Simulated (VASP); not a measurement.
# Si (P6_3/mmc) in VASP: a series of runs

The runs below take Si through single point, relaxation of cell and atoms, with LDA.

Program: VASP 6.6.1. These are calculated values, not measurements. Logs are shortened: lines on timing, memory, paths and dates and some standing lists are left out, and cuts for length are marked.

## 1. The cell of the first run

The structure is hexagonal, space group P6_3/mmc (No. 194). Conventional cell: a = 3.647 Å, b = 3.647 Å, c = 6.055 Å, α = 90.00°, β = 90.00°, γ = 120.00°. Within 3.0 Å of Si (site symmetry 3m) lie 4 Si at 2.24 to 2.26 Å.

This isn't the form of Si at room conditions, which is diamond.

## 2. Single point, LDA

INCAR

```
PREC     = Accurate       # precision mode
ENCUT    = 520            # plane-wave cutoff, eV
EDIFF    = 1E-7           # SCF threshold, eV
ISMEAR   = 0              # smearing method
SIGMA    = 0.01           # smearing width, eV
LREAL    = F              # projectors in reciprocal space
LASPH    = T              # aspherical terms in the spheres
NELM     = 60             # most SCF steps
ALGO     = Normal         # electronic algorithm
ISIF     = 2              # what is computed and relaxed
LWAVE    = F              # write WAVECAR
LCHARG   = F              # write CHGCAR
NBANDS   = 16             # bands
```

KPOINTS

```
Automatic mesh
0
Gamma
  12 12 6
```

POSCAR

```
Si
1.0
    3.6471859761      0.0000000000      0.0000000000
   -1.8235929880      3.1585557076      0.0000000000
    0.0000000000      0.0000000000      6.0552954470
Si
4
Direct
    0.3333333333      0.6666666667      0.0636829300
    0.6666666667      0.3333333333      0.5636829300
    0.3333333333      0.6666666667      0.4363170700
    0.6666666667      0.3333333333      0.9363170700
```

Potentials or basis: VASP PAW LDA potentials, release 64 (Si).

Launch:

```sh
$ cat potpaw_LDA.64/Si/POTCAR > POTCAR
$ mpirun -np 1 vasp_std > vasp.out
```

OUTCAR:

```text
PREC = Accurate
   ENCUT = 520
   EDIFF = 1E-7
   ISMEAR = 0
   LREAL = F
   LASPH = T
   NELM = 60
   ISIF = 2

 ion  position               nearest neighbor table
   1  0.333  0.667  0.064-   4 2.24   4 2.24   4 2.24   3 2.26
   2  0.667  0.333  0.564-   3 2.24   3 2.24   3 2.24   4 2.26
   3  0.333  0.667  0.436-   2 2.24   2 2.24   2 2.24   1 2.26
   4  0.667  0.333  0.936-   1 2.24   1 2.24   1 2.24   2 2.26

  LATTYP: Found a hexagonal cell.
 ALAT       =     3.6471859761
 C/A-ratio  =     1.6602650610

  Lattice vectors:

 A1 = (   3.6471859761,   0.0000000000,   0.0000000000)
 A2 = (  -1.8235929880,   3.1585557076,   0.0000000000)
 A3 = (   0.0000000000,   0.0000000000,   6.0552954470)

Analysis of symmetry for initial positions (statically):
=====================================================================
 Subroutine PRICEL returns:
 Original cell was already a primitive cell.

 Routine SETGRP: Setting up the symmetry group for a
 hexagonal supercell.

 Subroutine GETGRP returns: Found 24 space group operations
 (whereof 12 operations were pure point group operations)
 out of a pool of 24 trial point group operations.

The static configuration has the point symmetry D_3d.
 The point group associated with its full space group is D_6h.

Analysis of symmetry for dynamics (positions and initial velocities):
=====================================================================
 Subroutine PRICEL returns:
 Original cell was already a primitive cell.

 Routine SETGRP: Setting up the symmetry group for a
 hexagonal supercell.

 Subroutine GETGRP returns: Found 24 space group operations
 (whereof 12 operations were pure point group operations)
 out of a pool of 24 trial point group operations.

The dynamic configuration has the point symmetry D_3d.
 The point group associated with its full space group is D_6h.

 Subroutine INISYM returns: Found 24 space group operations
 (whereof 12 operations are pure point group operations),
 and found     1 'primitive' translations

----------------------------------------------------------------------------------------

                                     Primitive cell

  volume of cell :      69.7560

  direct lattice vectors                    reciprocal lattice vectors
     3.647185976  0.000000000  0.000000000     0.274183989  0.158300200  0.000000000
    -1.823592988  3.158555708  0.000000000     0.000000000  0.316600400  0.000000000
     0.000000000  0.000000000  6.055295447     0.000000000  0.000000000  0.165144708

  length of vectors
     3.647185976  3.647185976  6.055295447     0.316600400  0.316600400  0.165144708

  position of ions in fractional coordinates (direct lattice)
     0.333333333  0.666666667  0.063682930
     0.666666667  0.333333333  0.563682930
     0.333333333  0.666666667  0.436317070
     0.666666667  0.333333333  0.936317070

  ion indices of the primitive-cell ions
   primitive index   ion index
                 1           1
                 2           2
                 3           3
                 4           4

----------------------------------------------------------------------------------------

 KPOINTS: Automatic mesh

Automatic generation of k-mesh.
 Grid dimensions read from file:
 generate k-points for:   12   12    6

 Generating k-lattice:

  Cartesian coordinates                     Fractional coordinates (reciprocal lattice)
     0.022848666  0.013191683  0.000000000     0.083333333  0.000000000  0.000000000
     0.000000000  0.026383367  0.000000000     0.000000000  0.083333333  0.000000000
     0.000000000  0.000000000  0.027524118     0.000000000  0.000000000  0.166666667

  Length of vectors
     0.026383367  0.026383367  0.027524118

  Shift w.r.t. Gamma in fractional coordinates (k-lattice)
     0.000000000  0.000000000  0.000000000

 Subroutine IBZKPT returns following result:
 ===========================================

 Found     76 irreducible k-points:

 Following reciprocal coordinates:
            Coordinates               Weight
  0.000000  0.000000  0.000000      1.000000
  0.083333 -0.000000  0.000000      6.000000
  0.166667  0.000000  0.000000      6.000000
  0.250000  0.000000  0.000000      6.000000
  0.333333 -0.000000  0.000000      6.000000
  0.416667  0.000000  0.000000      6.000000
[... 16 lines left out ...]
  0.250000  0.000000  0.166667     12.000000
  0.333333 -0.000000  0.166667     12.000000
 [... further k-points ...]
   k-points           NKPTS =     76   k-points in BZ     NKDIM =     76   number of bands    NBANDS=     16
   number of dos      NEDOS =    301   number of ions     NIONS =      4
   total plane-waves  NPLWV =  37632
   dimension x,y,z NGX =    28 NGY =   28 NGZ =   48
   dimension x,y,z NGXF=    56 NGYF=   56 NGZF=   96
   ions per type =               4
   NGX,Y,Z   is equivalent  to a cutoff of  12.76, 12.76, 13.18 a.u.
   NGXF,Y,Z  is equivalent  to a cutoff of  25.53, 25.53, 26.36 a.u.
 SYSTEM =  unknown system
   PREC   = accura    normal or accurate (medium, high low for compatibility)
   ISTART =      0    job   : 0-new  1-cont  2-samecut
   ICHARG =      2    charge: 1-file 2-atom 10-const
   ISPIN  =      1    spin polarized calculation?
   LNONCOLLINEAR =      F non collinear calculations
   LSORBIT =      F    spin-orbit coupling
   LASPH  =      T    aspherical Exc in radial PAW
   ENCUT  =  520.0 eV  38.22 Ry    6.18 a.u.   6.78  6.78 11.26*2*pi/ulx,y,z
   NELM   =     60;   NELMIN=  2; NELMDL= -5     # of ELM steps
   EDIFF  = 0.1E-06   stopping-criterion for ELM
   LREAL  =      F    real-space projection
   EDIFFG = 0.1E-05   stopping-criterion for IOM
   NSW    =      0    number of steps for IOM
   IBRION =     -1    ionic relax: 0-MD 1-quasi-New 2-CG
   NFREE  =      0    steps in history (QN), initial steepest desc. (CG)
   ISIF   =      2    stress and relaxation
   ISYM   =      2    0-nonsym 1-usesym 2-fastsym
   POTIM  = 0.5000    time-step for ionic-motion
   TEBEG  =    0.0;   TEEND  =   0.0 temperature during run
   PSTRESS=    0.0 pullay stress
   NELECT =      16.0000    total number of electrons
   NUPDOWN=      -1.0000    fix difference up-down
   EMIN   =  10.00;   EMAX   =-10.00  energy-range for DOS
   EFERMI =   0.00;   METHOD = LEGACY
   ISMEAR =     0;   SIGMA  =   0.01  broadening in eV -4-tet -1-fermi 0-gaus
   EFERMI_NEDOS =   21; number of points for ismear=-14 and -15
   IALGO  =     38    algorithm
   IMIX   =      4    mixing-type and parameters
     AMIX     =   0.40;   BMIX     =  1.00
     AMIX_MAG =   1.60;   BMIX_MAG =  1.00
  volume/ion in A,a.u.               =      17.44       117.68
  Fermi-wavevector in a.u.,A,eV,Ry     =   1.002123  1.893737 13.663649  1.004250
  Thomas-Fermi vector in A             =   2.134589
   LORBIT       =      0    0 simple, 1 ext, 2 COOP (PROOUT), +10 PAW based schemes
   GGA     = CA    functional components
   LHFCALC =     F    Hartree Fock is set to
   AEXX    =    0.0000 exact exchange contribution
   IVDW    =     0    specifies the selected vdW correction
   LEPSILON=     F    determine dielectric tensor
   LRPA    =     F    only Hartree local field effects (RPA)
 non-spin polarized calculation
 Gauss-broadening in eV      SIGMA  =   0.01
  energy-cutoff  :      520.00
  volume of cell :       69.76
 maximum number of plane-waves:      1906
 NGX is ok and might be reduce to    28

 number of electron      16.0000000 magnetization

 Free energy of the ion-electron system (eV)
  ---------------------------------------------------
  ext. energy  EPLUGINS =         0.00000000
  ---------------------------------------------------
  free energy    TOTEN  =       -23.41559871 eV

  energy without entropy =      -23.41558073  energy(sigma->0) =      -23.41558972

 E-fermi :   7.6033     XC(G=0): -10.1317

 val. band max:        7.6002197904   @ k =   0.5000   0.0000   0.0000
 cond. band min:       7.6250655540   @ k =   0.0000   0.0000   0.0000
 fundamental gap:      0.0248457637
 Fermi energy:         7.6032522961

 k-point     1 :       0.0000    0.0000    0.0000
  band No.  band energies     occupation
      1      -5.7051      2.00000
      2      -3.0532      2.00000
      3      -0.4823      2.00000
      4       5.8912      2.00000
      5       5.8912      2.00000
      6       7.0956      2.00000
[... 8 lines left out ...]
     15      12.7125      0.00000
     16      13.3606      0.00000

 k-point     2 :       0.0833   -0.0000    0.0000
  band No.  band energies     occupation
      1      -5.6136      2.00000
      2      -2.9608      2.00000
      3      -0.4185      2.00000
      4       5.1385      2.00000
      5       5.6850      2.00000
      6       6.9640      2.00000
[... 8 lines left out ...]
     15      12.7654      0.00000
     16      13.2424      0.00000

 k-point     3 :       0.1667    0.0000    0.0000
  band No.  band energies     occupation
      1      -5.3411      2.00000
      2      -2.6854      2.00000
      3      -0.2476      2.00000
      4       3.7832      2.00000
      5       5.2406      2.00000
      6       5.7437      2.00000
[... 8 lines left out ...]
     15      13.0272      0.00000
     16      13.1389      0.00000

 k-point     4 :       0.2500    0.0000    0.0000
  band No.  band energies     occupation
      1      -4.8948      2.00000
      2      -2.2330      2.00000
      3      -0.0758      2.00000
      4       2.5159      2.00000
      5       4.3304      2.00000
      6       4.7837      2.00000
[... 8 lines left out ...]
     15      13.5270      0.00000
     16      14.3974      0.00000
[... 324 lines left out ...]
 k-point    22 :       0.1667    0.0000    0.1667
  band No.  band energies     occupation
      1      -5.2409      2.00000
      2      -3.0950      2.00000
      3       0.3329      2.00000
      4       3.8839      2.00000
      5       5.2730      2.00000
      6       5.3214      2.00000
[... 8 lines left out ...]
     15      12.8669      0.00000
     16      13.3163      0.00000

 k-point    23 :       0.2500    0.0000    0.1667
  band No.  band energies     occupation
      1      -4.7953      2.00000
      2      -2.6537      2.00000
      3       0.4617      2.00000
      4       2.6691      2.00000
      5       3.9371      2.00000
      6       4.8658      2.00000
[... 8 lines left out ...]
     15      13.6547      0.00000
     16      14.2004      0.00000

 k-point    24 :       0.3333   -0.0000    0.1667
  band No.  band energies     occupation
      1      -4.1957      2.00000
      2      -2.0704      2.00000
      3       0.0993      2.00000
      4       2.1726      2.00000
      5       2.6137      2.00000
      6       4.5028      2.00000
[... 8 lines left out ...]
     15      14.8559      0.00000
     16      15.2531      0.00000

 [... further k-points ...]
[... 5 lines left out ...]
  --------------------------------------------------------------------------------------
  -------------------------------------------------------------------------------------
  Total        6.5825994      6.5825994      6.5740374      0.0000000      0.0000000     -0.0000000
  in kB      151.1910971    151.1910971    150.9944439      0.0000000      0.0000000     -0.0000000
  external PRESSURE =     151.1255461 kB  Pullay stress =       0.0000000 kB

 VOLUME and BASIS-vectors are now :
 -----------------------------------------------------------------------------
  energy-cutoff  :      520.00
  volume of cell :       69.76
      direct lattice vectors                 reciprocal lattice vectors
     3.647185976  0.000000000  0.000000000     0.274183989  0.158300200  0.000000000
    -1.823592988  3.158555708  0.000000000     0.000000000  0.316600400  0.000000000
     0.000000000  0.000000000  6.055295447     0.000000000  0.000000000  0.165144708

 POSITION                                       TOTAL-FORCE (eV/Angst)
 -----------------------------------------------------------------------------------
     -0.00000      2.10570      0.38562        -0.000000      0.000000      0.000774
      1.82359      1.05285      3.41327         0.000000     -0.000000      0.000774
     -0.00000      2.10570      2.64203         0.000000      0.000000     -0.000774
      1.82359      1.05285      5.66968         0.000000     -0.000000     -0.000774
 -----------------------------------------------------------------------------------
    total drift:                               -0.000000      0.000000     -0.000000

  FREE ENERGIE OF THE ION-ELECTRON SYSTEM (eV)
  ---------------------------------------------------
  free  energy   TOTEN  =       -23.4155987141 eV

  energy  without entropy=      -23.4155807333  energy(sigma->0) =      -23.41558972
```

Run time: 26 s. Hardware: 1 thread of Intel Xeon 6975P-C (Granite Rapids), shared host; peak memory 0.18 GiB.

Results:

```yaml
Free_energy: -23.4156 eV
Pressure: 15.1 GPa
Band_gap_on_the_k_mesh: zero (bands 8 and 9 overlap by 0.02 eV)
```

Levels at points of the mesh, in eV from the Fermi level:
| k point | band 6 | band 7 | band 8 | band 9 | band 10 | band 11 |
| --- | --- | --- | --- | --- | --- | --- |
| (0.00, 0.00, 0.00) | -0.51 | 0.02 | 0.02 | 1.36 | 1.86 | 1.86 |
| (0.50, 0.00, 0.00) | -3.62 | -3.49 | -1.62 | 0.00 | 2.40 | 2.67 |
| (0.00, 0.00, 0.50) | -1.05 | -1.05 | -1.05 | 2.12 | 2.12 | 2.90 |
| (0.50, 0.00, 0.50) | -2.81 | -2.77 | -2.77 | 0.75 | 0.75 | 1.28 |

Caveat: the cell stands under pressure; semilocal functionals underestimate gaps, and a narrow one can read as zero.

[end of part 1 of 2]

The gap in the log of VASP goes by the Fermi energy; the results here count the filled bands.